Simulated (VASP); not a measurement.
# InGaAsP (P222_1) in VASP: single point with PBEsol

Aim: the single point of InGaAsP with PBEsol.

All numbers are computed with VASP 6.6.1; they aren't measurements. Logs are shortened: lines on timing, memory, paths and dates and some standing lists are left out, and cuts for length are marked.

## (1) The cell of the first run

It takes space group P222_1 (No. 17, orthorhombic). Conventional cell: a = 5.746 Å, b = 5.803 Å, c = 5.740 Å, α = 90.00°, β = 90.00°, γ = 90.00°. In (site symmetry 2) has 2 P at 2.54 Å and 2 As at 2.59 Å within 3.4 Å. Ga (site symmetry 2) has 2 P at 2.40 Å and 2 As at 2.46 Å within 3.2 Å. Within 3.3 Å of As (site symmetry 2) lie 2 Ga at 2.46 Å and 2 In at 2.59 Å. Within 3.2 Å of P (site symmetry 2) lie 2 Ga at 2.40 Å and 2 In at 2.54 Å.

## (2) Single point, PBEsol

Input file INCAR:

```
SYSTEM = InGaAsP
ALGO = Normal
EDIFF = 1E-6
ENCUT = 520
GGA = PS
ISIF = 2
ISMEAR = 0
LASPH = .TRUE.
LCHARG = .TRUE.
LELF = .TRUE.
LREAL = .FALSE.
LVHAR = .TRUE.
LWAVE = .FALSE.
NBANDS = 46
NELM = 80
PREC = Accurate
SIGMA = 0.1
```

Input file KPOINTS:

```
k-points
0
G
  6 6 6
  0 0 0
```

Input file POSCAR:

```
InGaAsP
1.0
    4.0587021173     -4.0587021173      0.0000000000
    4.0629065606      4.0629065606      0.0000000000
    0.0000000000      0.0000000000      5.8032675918
In Ga As P
2 2 2 2
Direct
    0.0000000000     -0.0066894552      0.5000000000
    0.5000000000      0.5066894552      0.5000000000
    0.0000000000      0.5106375018      0.0000000000
    0.5000000000     -0.0106375018      0.0000000000
    0.2500000000      0.2500000000      0.7715306276
    0.7500000000      0.2500000000      0.2284693724
    0.7500000000      0.7500000000      0.7697554065
    0.2500000000      0.7500000000      0.2302445935
```

Potentials or basis: VASP PAW PBE potentials, release 64 (In_d, Ga_d, As, P).

The run is started by

```bash
> cat potpaw_PBE.64/In_d/POTCAR potpaw_PBE.64/Ga_d/POTCAR potpaw_PBE.64/As/POTCAR potpaw_PBE.64/P/POTCAR > POTCAR
> mpirun -np 1 vasp_std > vasp.out
```

OUTCAR:

```text
SYSTEM = InGaAsP
   EDIFF = 1E-6
   ENCUT = 520
   GGA = PS
   ISIF = 2
   ISMEAR = 0
   LASPH = .TRUE.
   LREAL = .FALSE.
   NELM = 80
   PREC = Accurate

 ion  position               nearest neighbor table
   1  0.000  0.993  0.500-   7 2.54   8 2.54   5 2.59   6 2.59   2 4.01   2 4.01
   2  0.500  0.507  0.500-   7 2.54   8 2.54   5 2.59   6 2.59   1 4.01   1 4.01
   3  0.000  0.511  0.000-   7 2.40   8 2.40   5 2.46   6 2.46
   4  0.500  0.989  0.000-   7 2.40   8 2.40   5 2.46   6 2.46
   5  0.250  0.250  0.772-   3 2.46   4 2.46   1 2.59   2 2.59
   6  0.750  0.250  0.228-   3 2.46   4 2.46   1 2.59   2 2.59
   7  0.750  0.750  0.770-   3 2.40   4 2.40   1 2.54   2 2.54
   8  0.250  0.750  0.230-   3 2.40   4 2.40   1 2.54   2 2.54

  LATTYP: Found a simple orthorhombic cell.
 ALAT       =     5.7398715799
 B/A-ratio  =     1.0010359083
 C/A-ratio  =     1.0110448485

  Lattice vectors:

 A1 = (   4.0587021173,  -4.0587021173,   0.0000000000)
 A2 = (   4.0629065606,   4.0629065606,   0.0000000000)
 A3 = (   0.0000000000,   0.0000000000,   5.8032675918)

Analysis of symmetry for initial positions (statically):
=====================================================================
 Subroutine PRICEL returns:
 Original cell was already a primitive cell.

 Routine SETGRP: Setting up the symmetry group for a
 simple orthorhombic supercell.

 Subroutine GETGRP returns: Found  4 space group operations
 (whereof  2 operations were pure point group operations)
 out of a pool of  8 trial point group operations.

The static configuration has the point symmetry C_2 .
 The point group associated with its full space group is D_2 .

Analysis of symmetry for dynamics (positions and initial velocities):
=====================================================================
 Subroutine PRICEL returns:
 Original cell was already a primitive cell.

 Routine SETGRP: Setting up the symmetry group for a
 simple orthorhombic supercell.

 Subroutine GETGRP returns: Found  4 space group operations
 (whereof  2 operations were pure point group operations)
 out of a pool of  8 trial point group operations.

The dynamic configuration has the point symmetry C_2 .
 The point group associated with its full space group is D_2 .

 Subroutine INISYM returns: Found  4 space group operations
 (whereof  2 operations are pure point group operations),
 and found     1 'primitive' translations

----------------------------------------------------------------------------------------

                                     Primitive cell

  volume of cell :     191.3932

  direct lattice vectors                    reciprocal lattice vectors
     4.058702117 -4.058702117  0.000000000     0.123192091 -0.123192091  0.000000000
     4.062906561  4.062906561  0.000000000     0.123064607  0.123064607  0.000000000
     0.000000000  0.000000000  5.803267592     0.000000000  0.000000000  0.172316714

  length of vectors
     5.739871580  5.745817561  5.803267592     0.174219926  0.174039637  0.172316714

  position of ions in fractional coordinates (direct lattice)
     0.000000000  0.993310545  0.500000000
     0.500000000  0.506689455  0.500000000
     0.000000000  0.510637502  0.000000000
     0.500000000  0.989362498  0.000000000
     0.250000000  0.250000000  0.771530628
     0.750000000  0.250000000  0.228469372
     0.750000000  0.750000000  0.769755407
     0.250000000  0.750000000  0.230244593

  ion indices of the primitive-cell ions
   primitive index   ion index
                 1           1
                 2           2
                 3           3
                 4           4
                 5           5
                 6           6
                 7           7
                 8           8

----------------------------------------------------------------------------------------

 KPOINTS: k-points

Automatic generation of k-mesh.
 Grid dimensions read from file:
 generate k-points for:    6    6    6

 Generating k-lattice:

  Cartesian coordinates                     Fractional coordinates (reciprocal lattice)
     0.020532015 -0.020532015  0.000000000     0.166666667  0.000000000  0.000000000
     0.020510768  0.020510768  0.000000000     0.000000000  0.166666667  0.000000000
     0.000000000  0.000000000  0.028719452     0.000000000  0.000000000  0.166666667

  Length of vectors
     0.029036654  0.029006606  0.028719452

  Shift w.r.t. Gamma in fractional coordinates (k-lattice)
     0.000000000  0.000000000  0.000000000

 Subroutine IBZKPT returns following result:
 ===========================================

 Found     64 irreducible k-points:

 Following reciprocal coordinates:
            Coordinates               Weight
  0.000000  0.000000  0.000000      1.000000
  0.166667  0.000000  0.000000      2.000000
  0.333333  0.000000  0.000000      2.000000
  0.500000  0.000000  0.000000      1.000000
  0.000000  0.166667  0.000000      2.000000
  0.166667  0.166667  0.000000      4.000000
[... 16 lines left out ...]
  0.333333  0.166667  0.166667      8.000000
  0.500000  0.166667  0.166667      4.000000
 [... further k-points ...]
   k-points           NKPTS =     64   k-points in BZ     NKDIM =     64   number of bands    NBANDS=     46
   number of dos      NEDOS =    301   number of ions     NIONS =      8
   total plane-waves  NPLWV = 110592
   dimension x,y,z NGX =    48 NGY =   48 NGZ =   48
   dimension x,y,z NGXF=    96 NGYF=   96 NGZF=   96
   ions per type =               2   2   2   2
   NGX,Y,Z   is equivalent  to a cutoff of  13.90, 13.89, 13.75 a.u.
   NGXF,Y,Z  is equivalent  to a cutoff of  27.80, 27.78, 27.50 a.u.
 SYSTEM =  InGaAsP
   PREC   = accura    normal or accurate (medium, high low for compatibility)
   ISTART =      0    job   : 0-new  1-cont  2-samecut
   ICHARG =      2    charge: 1-file 2-atom 10-const
   ISPIN  =      1    spin polarized calculation?
   LNONCOLLINEAR =      F non collinear calculations
   LSORBIT =      F    spin-orbit coupling
   LASPH  =      T    aspherical Exc in radial PAW
   ENCUT  =  520.0 eV  38.22 Ry    6.18 a.u.  10.67 10.68 10.79*2*pi/ulx,y,z
   NELM   =     80;   NELMIN=  2; NELMDL= -5     # of ELM steps
   EDIFF  = 0.1E-05   stopping-criterion for ELM
   LREAL  =      F    real-space projection
   EDIFFG = 0.1E-04   stopping-criterion for IOM
   NSW    =      0    number of steps for IOM
   IBRION =     -1    ionic relax: 0-MD 1-quasi-New 2-CG
   NFREE  =      0    steps in history (QN), initial steepest desc. (CG)
   ISIF   =      2    stress and relaxation
   ISYM   =      2    0-nonsym 1-usesym 2-fastsym
   POTIM  = 0.5000    time-step for ionic-motion
   TEBEG  =    0.0;   TEEND  =   0.0 temperature during run
   PSTRESS=    0.0 pullay stress
   NELECT =      72.0000    total number of electrons
   NUPDOWN=      -1.0000    fix difference up-down
   EMIN   =  10.00;   EMAX   =-10.00  energy-range for DOS
   EFERMI =   0.00;   METHOD = LEGACY
   ISMEAR =     0;   SIGMA  =   0.10  broadening in eV -4-tet -1-fermi 0-gaus
   EFERMI_NEDOS =   21; number of points for ismear=-14 and -15
   IALGO  =     38    algorithm
   IMIX   =      4    mixing-type and parameters
     AMIX     =   0.40;   BMIX     =  1.00
     AMIX_MAG =   1.60;   BMIX_MAG =  1.00
  volume/ion in A,a.u.               =      23.92       161.45
  Fermi-wavevector in a.u.,A,eV,Ry     =   1.181799  2.233275 19.002548  1.396648
  Thomas-Fermi vector in A             =   2.318065
   LORBIT       =      0    0 simple, 1 ext, 2 COOP (PROOUT), +10 PAW based schemes
   GGA     = PS    functional components
   LHFCALC =     F    Hartree Fock is set to
   AEXX    =    0.0000 exact exchange contribution
   IVDW    =     0    specifies the selected vdW correction
   LEPSILON=     F    determine dielectric tensor
   LRPA    =     F    only Hartree local field effects (RPA)
 non-spin polarized calculation
 Gauss-broadening in eV      SIGMA  =   0.10
  energy-cutoff  :      520.00
  volume of cell :      191.39
 maximum number of plane-waves:      5192
 NGX is ok and might be reduce to    48
   NGX = 21   NGY = 21   NGZ = 21

 number of electron      72.0000027 magnetization

 Free energy of the ion-electron system (eV)
  ---------------------------------------------------
  ext. energy  EPLUGINS =         0.00000000
  ---------------------------------------------------
  free energy    TOTEN  =       -36.42978520 eV

  energy without entropy =      -36.42974968  energy(sigma->0) =      -36.42976744

 E-fermi :   4.7187     XC(G=0):  -9.6168

 val. band max:        4.5484859901   @ k =   0.0000   0.0000   0.0000
 cond. band min:       4.8835723223   @ k =   0.0000   0.0000   0.0000
 fundamental gap:      0.3350863322
 Fermi energy:         4.7187003397

 k-point     1 :       0.0000    0.0000    0.0000
  band No.  band energies     occupation
      1     -10.2966      2.00000
      2     -10.2816      2.00000
      3     -10.2788      2.00000
      4     -10.2161      2.00000
      5     -10.2161      2.00000
      6     -10.1852      2.00000
[... 38 lines left out ...]
     45       8.3771      0.00000
     46       8.3992      0.00000

 k-point     2 :       0.1667    0.0000    0.0000
  band No.  band energies     occupation
      1     -10.2929      2.00000
      2     -10.2798      2.00000
      3     -10.2750      2.00000
      4     -10.2211      2.00000
      5     -10.2157      2.00000
      6     -10.1893      2.00000
[... 38 lines left out ...]
     45       8.7451      0.00000
     46       8.8700      0.00000

 k-point     3 :       0.3333    0.0000    0.0000
  band No.  band energies     occupation
      1     -10.2843      2.00000
      2     -10.2765      2.00000
      3     -10.2647      2.00000
      4     -10.2338      2.00000
      5     -10.2139      2.00000
      6     -10.1990      2.00000
[... 1018 lines left out ...]
     45       9.5887      0.00000
     46       9.6805      0.00000

 k-point    24 :       0.5000    0.1667    0.1667
  band No.  band energies     occupation
      1     -10.2757      2.00000
      2     -10.2757      2.00000
      3     -10.2495      2.00000
      4     -10.2495      2.00000
      5     -10.2100      2.00000
      6     -10.2100      2.00000
[... 38 lines left out ...]
     45       9.9729      0.00000
     46       9.9735      0.00000

 [... further k-points ...]

------------------------ aborting loop because EDIFF is reached ----------------------------------------

  FORCE on cell =-STRESS in cart. coord.  units (eV):
  Direction    XX          YY          ZZ          XY          YZ          ZX
  --------------------------------------------------------------------------------------
  -------------------------------------------------------------------------------------
  Total        0.1548522      0.1548522      0.0103132      0.0016644      0.0000000      0.0000000
  in kB        1.2962875      1.2962875      0.0863335      0.0139333      0.0000000      0.0000000
  external PRESSURE =       0.8929695 kB  Pullay stress =       0.0000000 kB

 VOLUME and BASIS-vectors are now :
 -----------------------------------------------------------------------------
  energy-cutoff  :      520.00
  volume of cell :      191.39
      direct lattice vectors                 reciprocal lattice vectors
     4.058702117 -4.058702117  0.000000000     0.123192091 -0.123192091  0.000000000
     4.062906561  4.062906561  0.000000000     0.123064607  0.123064607  0.000000000
     0.000000000  0.000000000  5.803267592     0.000000000  0.000000000  0.172316714

 POSITION                                       TOTAL-FORCE (eV/Angst)
 -----------------------------------------------------------------------------------
      4.03573      4.03573      2.90163        -0.005892     -0.005892      0.000000
      4.08798      0.02928      2.90163         0.005892      0.005892      0.000000
      2.07467      2.07467      0.00000         0.006502      0.006502      0.000000
      6.04904      1.99034      0.00000        -0.006502     -0.006502      0.000000
      2.03040      0.00105      4.47740         0.000000      0.000000     -0.013234
      4.05975     -2.02830      1.32587         0.000000      0.000000      0.013234
      6.09121      0.00315      4.46710         0.000000      0.000000      0.008744
      4.06186      2.03250      1.33617        -0.000000     -0.000000     -0.008744
 -----------------------------------------------------------------------------------
    total drift:                               -0.000000      0.000000      0.000000

  FREE ENERGIE OF THE ION-ELECTRON SYSTEM (eV)
  ---------------------------------------------------
  free  energy   TOTEN  =       -36.4297852046 eV

  energy  without entropy=      -36.4297496797  energy(sigma->0) =      -36.42976744
```

Wall time 9.8 min (1 thread of Intel Xeon Platinum 8259CL at 2.50GHz (Skylake/Cascade Lake), shared host); peak memory 0.68 GiB.

Results:

```
Free energy            : -36.4298 eV
Pressure               : 0.1 GPa
Largest force          : 0.013 eV/Å
Band gap on the k mesh : 0.34 eV
```

Forces in eV/Å, atoms in the order of the input:
```
In  -0.006 -0.006  0.000
In   0.006  0.006  0.000
Ga   0.007  0.007  0.000
Ga  -0.007 -0.007  0.000
As   0.000  0.000 -0.013
As   0.000  0.000  0.013
P    0.000  0.000  0.009
P    0.000  0.000 -0.009
```

Stress tensor (GPa, compression positive):
```
0.13 0.00 0.00
0.00 0.13 0.00
0.00 0.00 0.01
```

Caveat: semilocal functionals underestimate gaps, and a narrow one can read as zero; the PAW data sets were made with another functional, which shifts forces and pressure a little; spin-orbit coupling is left out, which moves the levels of the heavy elements. A k mesh can miss the band edges.
